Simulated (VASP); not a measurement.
Input of a VASP 6.6.1 run:

File INCAR:

```
SYSTEM = Zn
PREC = Accurate
ENCUT = 520
EDIFF = 1E-8
ISMEAR = -1
SIGMA = 0.05
LREAL = .False.
LASPH = .True.
NELM = 60
ALGO = Normal
ISIF = 2
LWAVE = .False.
LCHARG = .False.
GGA = PE
LEFG = .True.
NBANDS = 12
```

Contents of KPOINTS:

```
Automatic mesh
0
Gamma
  17 17 17
  0 0 0
```

Contents of POSCAR:

```
Zn
1.0
   -1.5346895980      1.5346895980      1.5346895980
    1.5346895980     -1.5346895980      1.5346895980
    1.5346895980      1.5346895980     -1.5346895980
Zn
1
Direct
    0.0000000000      0.0000000000      0.0000000000
```

Potentials or basis: VASP PAW PBE potentials, release 64 (Zn).

Launch:

```sh
$ cat potpaw_PBE.64/Zn/POTCAR > POTCAR
$ mpirun -np 1 vasp_std > vasp.out
```

Q: Predict the pressure.

A: 4.9 GPa.

Q: What does it give for the band gap on the k mesh?

A: Zero (band 6 reaches 7.34 eV, above the bottom of band 7 at 2.76 eV).

Caveat: without QUAD_EFG the Cq values of the log hold for a quadrupole moment of 1 mb, not for the nuclei.

Time and hardware: the VASP run behind this needed 27 s on one MPI rank of Intel Xeon Platinum 8259CL (Skylake/Cascade Lake). The host was shared, so the time is rough.
